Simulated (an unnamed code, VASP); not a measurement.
B4AsN3 in VASP and in the unnamed code

The input INCAR:

```
PREC = Accurate
ENCUT = 700
EDIFF = 1E-6
ISMEAR = -1
SIGMA = 0.02
LREAL = False
LASPH = True
NELM = 120
ALGO = Normal
ISIF = 2
LWAVE = False
LCHARG = True
GGA = PE
LELF = True
LVHAR = True
NBANDS = 31
GGA_COMPAT = False
```

File KPOINTS:

```
Automatic mesh
0
Gamma
  10 4 6
```

File POSCAR:

```
B4AsN3
1.0
    2.7722964413      0.0000000000      0.0000000000
    0.0000000000      5.6249400240      0.0000000000
    0.0000000000      0.0000000000      3.9057175352
N B As
3 4 1
Direct
    0.0000000000      0.2241049818      0.0021797132
    0.5000000000      0.0000000000      0.5108461780
    0.0000000000      0.7758950182      0.0021797132
    0.5000000000      0.2096475653      0.7744670301
    0.0000000000      0.0000000000      0.2665037719
    0.5000000000      0.7903524347      0.7744670301
    0.0000000000      0.5000000000      0.1705778395
    0.5000000000      0.5000000000      0.4987787240
```

Input for the unnamed code:

```yaml
crystal:
  lattice:
    - [2.7722964413, 0.0, 0.0]
    - [0.0, 5.624940024, 0.0]
    - [0.0, 0.0, 3.9057175352]
  atoms:
    - { symbol: "N", position: [0.0, 0.2241049818, 0.0021797132] }
    - { symbol: B, position: [0.5, 0.2096475653, 0.7744670301] }
    - { symbol: "N", position: [0.5, 0.0, 0.510846178] }
    - { symbol: B, position: [0.0, 0.0, 0.2665037719] }
    - { symbol: "N", position: [0.0, 0.7758950182, 0.0021797132] }
    - { symbol: B, position: [0.5, 0.7903524347, 0.7744670301] }
    - { symbol: As, position: [0.5, 0.5, 0.498778724] }
    - { symbol: B, position: [0.0, 0.5, 0.1705778395] }
kpoints:
  mp_grid: { grid: [10, 4, 6] }
  band_path:
    path:
      - [[0.0, 0.0, 0.0], [0.5, 0.0, 0.0], [0.5, 0.5, 0.0], [0.0, 0.5, 0.0], [0.0, 0.0, 0.0], [0.0, 0.0, 0.5], [0.5, 0.0, 0.5], [0.5, 0.5, 0.5], [0.0, 0.5, 0.5], [0.0, 0.0, 0.5]]
      - [[0.5, 0.0, 0.0], [0.5, 0.0, 0.5]]
      - [[0.0, 0.5, 0.0], [0.0, 0.5, 0.5]]
      - [[0.5, 0.5, 0.0], [0.5, 0.5, 0.5]]
    npoints: 10
hamiltonian:
  xc: pbe
scf:
  occupations: { method: fermi_dirac, width: 0.02 }
  n_extra_bands: 6
output:
  forces: true
  stress: true
  eigenvalues: true
  write_density: true
  write_potential: true
  elf: true
  volumetric_format: npy
```

Alike in both runs: task single point; functional PBE; k mesh 10 × 4 × 6; occupations fermi-dirac, width 0.02 eV; no spin polarisation.

|  | VASP | unnamed code |
| --- | --- | --- |
| version | VASP 6.6.1 | unnamed code |
| potentials or method | VASP PAW PBE potentials, release 64 (N, B, As_d) | plane waves, PAW |
| plane-wave cutoff (eV) | 700 | 420 |
| valence electrons in the cell | 42 | 42 |

|  | VASP | unnamed code | unnamed code less VASP |
| --- | --- | --- | --- |
| pressure (GPa) | 2.9 | 3.2 | +0.23 |
| rms of the force components (eV/Å) | 0.111 | 0.119 | +0.0084 |

Run times:

- unnamed code: 19 s of wall time on 4 threads of an Intel Xeon at 2.5 GHz (Skylake/Cascade Lake), started by `dft run input.yaml --threads 4 --pin off --max-ram 6451MiB --backend cpu --events-out ev --progress --plain --runs-dir out`.

Each run was timed once on a shared host, so it is rough. A time includes anything else that the run computed. The unnamed code was a development build. These times show the scale of the cost.
